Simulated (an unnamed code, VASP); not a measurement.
## SiNi: VASP beside the unnamed code

The input POSCAR:

```
SiNi
1.0
    4.4648149096      0.0000000000      0.0000000000
    0.0000000000      4.4648149096      0.0000000000
    0.0000000000      0.0000000000      4.4648149096
Si Ni
4 4
Direct
    0.8352830529      0.8352830529      0.8352830529
    0.6647169471      0.1647169471      0.3352830529
    0.3352830529      0.6647169471      0.1647169471
    0.1647169471      0.3352830529      0.6647169471
    0.1492962256      0.1492962256      0.1492962256
    0.3507037744      0.8507037744      0.6492962256
    0.6492962256      0.3507037744      0.8507037744
    0.8507037744      0.6492962256      0.3507037744
```

File INCAR.step1:

```
SYSTEM = SiNi
PREC     = Accurate       ! precision mode
ENCUT    = 520            ! plane-wave cutoff, eV
ISMEAR   = 0              ! smearing method
SIGMA    = 0.15           ! smearing width, eV
LREAL    = .False.        ! projectors in reciprocal space
LASPH    = .True.         ! aspherical terms in the spheres
NELM     = 80             ! most SCF steps
NBANDS   = 38             ! bands
GGA      = PE             ! functional
ALGO     = Normal         ! electronic algorithm
EDIFF    = 1E-4           ! SCF threshold, eV
LWAVE    = .True.         ! write WAVECAR
LCHARG   = .False.        ! write CHGCAR
```

File INCAR.step2:

```
SYSTEM = SiNi
PREC     = Accurate       ! precision mode
ENCUT    = 520            ! plane-wave cutoff, eV
EDIFF    = 1E-7           ! SCF threshold, eV
ISMEAR   = 0              ! smearing method
SIGMA    = 0.15           ! smearing width, eV
LREAL    = .False.        ! projectors in reciprocal space
LASPH    = .True.         ! aspherical terms in the spheres
NELM     = 80             ! most SCF steps
ALGO     = Normal         ! electronic algorithm
ISIF     = 2              ! what is computed and relaxed
LWAVE    = .False.        ! write WAVECAR
LCHARG   = .False.        ! write CHGCAR
METAGGA  = R2SCAN         ! meta-GGA
LMIXTAU  = .True.       
NBANDS   = 38             ! bands
ISTART   = 1
```

File KPOINTS:

```
regular mesh
0
Gamma
  10 10 10
  0 0 0
```

Input for the unnamed code:

```yaml
crystal:
  lattice:
    - [4.4648149096, 0.0, 0.0]
    - [0.0, 4.4648149096, 0.0]
    - [0.0, 0.0, 4.4648149096]
  atoms:
    - { symbol: Si, position: [0.8352830529, 0.8352830529, 0.8352830529] }
    - { symbol: Si, position: [0.6647169471, 0.1647169471, 0.3352830529] }
    - { symbol: Si, position: [0.3352830529, 0.6647169471, 0.1647169471] }
    - { symbol: Si, position: [0.1647169471, 0.3352830529, 0.6647169471] }
    - { symbol: Ni, position: [0.1492962256, 0.1492962256, 0.1492962256] }
    - { symbol: Ni, position: [0.3507037744, 0.8507037744, 0.6492962256] }
    - { symbol: Ni, position: [0.6492962256, 0.3507037744, 0.8507037744] }
    - { symbol: Ni, position: [0.8507037744, 0.6492962256, 0.3507037744] }
basis:
  ecutwfc: 500
kpoints:
  mp_grid: { grid: [10, 10, 10] }
hamiltonian:
  xc: r2scan
scf:
  occupations: { method: gaussian, width: 0.15 }
output:
  forces: true
  stress: true
  eigenvalues: true
```

Change from the starting cell: mode 21 (334.1 1/cm) frozen in, largest displacement +0.090 Å.

Alike in both runs: task single point; functional r2SCAN; k mesh 10 × 10 × 10; occupations gaussian, width 0.15 eV; no spin polarisation.

|  | VASP | unnamed code |
| --- | --- | --- |
| version | VASP 6.6.1 | unnamed code |
| potentials or method | VASP PAW PBE potentials, release 64 (Si, Ni) | scalar-relativistic, plane waves, PAW |
| plane-wave cutoff (eV) | 520 | 500 |
| valence electrons in the cell | 56 | 88 |

|  | VASP | unnamed code | unnamed code less VASP |
| --- | --- | --- | --- |
| gap on the k mesh at the Fermi level (eV) | none | none | - |
| pressure (GPa) | 1.4 | 1.3 | -0.11 |
| rms of the force components (eV/Å) | 0.422 | 0.420 | -0.0013 |

VASP's potentials were made for PBE, not for r2SCAN. Atom by atom the forces differ by 0.001 eV/Å (rms over components). A gap of «none» marks a metal or a gap that the smearing closes. The functional is the same, so the differences come from potentials, cutoffs and numerics. VASP's potentials hold 56 valence electrons a cell and the unnamed code's 88, so a difference there can come from the potentials and not from the codes.

Run times:

- unnamed code: 18 s of wall time on 2 threads of an AMD EPYC 9R45 (Zen 5), started by `dft run input.yaml --threads 2 --pin off --max-ram 5120MiB --backend cpu --events-out ev --progress --plain --runs-dir out`.

Each time is that of a single run on a shared host, so it is rough. A run may also have computed things that aren't shown. The unnamed code was a development build.
